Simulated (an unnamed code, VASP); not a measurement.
One calculation of TiO2, two programs

The input INCAR:

```
PREC     = Accurate       # precision mode
ENCUT    = 520            # plane-wave cutoff, eV
EDIFF    = 1E-6           # SCF threshold, eV
ISMEAR   = 0              # smearing method
SIGMA    = 0.05           # smearing width, eV
LREAL    = F              # projectors in reciprocal space
LASPH    = T              # aspherical terms in the spheres
NELM     = 150            # most SCF steps
ALGO     = Normal         # electronic algorithm
ISIF     = 2              # what is computed and relaxed
LWAVE    = F              # write WAVECAR
LCHARG   = T              # write CHGCAR
LMAXMIX  = 4              # l up to which the mixer works
LDAU     = T              # DFT+U
LDAUTYPE = 2            
LDAUL    = 2 -1           # shell
LDAUU    = 4 0            # U, eV
LDAUJ    = 0 0          
LDAUPRINT= 1            
GGA      = PE             # functional
LELF     = T              # ELF
LVHAR    = T            
NBANDS   = 33             # bands
```

KPOINTS

```
regular mesh
0
Gamma
  6 6 6
```

Contents of POSCAR:

```
TiO2
1.0
    2.7277841265     -2.7278599281     -0.0203548313
    2.7277841265      2.7278599281     -0.0203548313
   -2.6907787541      0.0000000000      4.9617445611
Ti O
2 4
Direct
    0.1250069486      0.8749930514      0.2500000000
    0.8749930514      0.1250069486      0.7500000000
    0.3148847788      0.0649080541      0.6297792795
    0.6851152212      0.9350919459      0.3702207205
    0.9350919459      0.6851152212      0.8702207205
    0.0649080541      0.3148847788      0.1297792795
```

Input for the unnamed code:

```yaml
crystal:
  lattice:
    - [2.7277841265, -2.7278599281, -0.0203548313]
    - [2.7277841265, 2.7278599281, -0.0203548313]
    - [-2.6907787541, 0.0, 4.9617445611]
  atoms:
    - { symbol: Ti, position: [0.1250069486, 0.8749930514, 0.25] }
    - { symbol: Ti, position: [0.8749930514, 0.1250069486, 0.75] }
    - { symbol: O, position: [0.3148847788, 0.0649080541, 0.6297792795] }
    - { symbol: O, position: [0.6851152212, 0.9350919459, 0.3702207205] }
    - { symbol: O, position: [0.9350919459, 0.6851152212, 0.8702207205] }
    - { symbol: O, position: [0.0649080541, 0.3148847788, 0.1297792795] }
basis:
  ecutwfc: 520.0
kpoints:
  mp_grid: { grid: [6, 6, 6] }
hamiltonian:
  xc: pbe
  pseudopotentials: { kind: paw, paw: { folder: soft_1 } }
  hubbard: { sites: [{ species: Ti, l: d, u_eff: 4.0 }] }
scf:
  occupations: { method: gaussian, width: 0.05 }
output:
  forces: true
  stress: true
  eigenvalues: true
```

Alike in both runs: task single point; functional PBE; k mesh 6 × 6 × 6; occupations gaussian, width 0.05 eV; no spin polarisation; Hubbard terms Ti d U = 4.0 eV.

```csv
,VASP,unnamed code
version,VASP 6.6.1,unnamed code
potentials or method,"VASP PAW PBE potentials, release 64 (Ti_sv, O)","scalar-relativistic, plane waves, PAW"
plane-wave cutoff (eV),520,520
valence electrons in the cell,48,48
```

The unnamed code gave:

- gap on the k mesh at the Fermi level (eV): 2.74
- least direct gap on the mesh (eV): 2.94
- pressure (GPa): 5.3
- traceless stress, the component that is largest in VASP (GPa): 16.85
- rms of the force components (eV/Å): 1.313

What did VASP give for the same quantities?

gap on the k mesh at the Fermi level (eV): 2.71; least direct gap on the mesh (eV): 2.92; pressure (GPa): 9.3; traceless stress, the component that is largest in VASP (GPa): 18.31; rms of the force components (eV/Å): 1.445.

The programs project onto different local orbitals, so the same U acts differently, and such runs can settle in different states. Atom by atom the forces differ by 0.132 eV/Å (rms over components).

Cost of the runs:

|  | unnamed code | VASP |
| --- | --- | --- |
| wall time | 8.4 s | not given |
| run on | 4 threads | 1 core |
| processor | Arm Neoverse N1 | Intel Xeon 6975P-C (Granite Rapids) |
| launch command | `dft run input.yaml --threads 4 --pin off --max-ram 8192MiB --backend cpu --events-out ev --progress --plain --runs-dir out` | `mpirun -np 1 vasp_std > vasp.out` |

Each time is that of a single run on a shared host, so it is rough. A run may also have computed things that aren't shown. The unnamed code was a development build. These times show the scale of the cost.
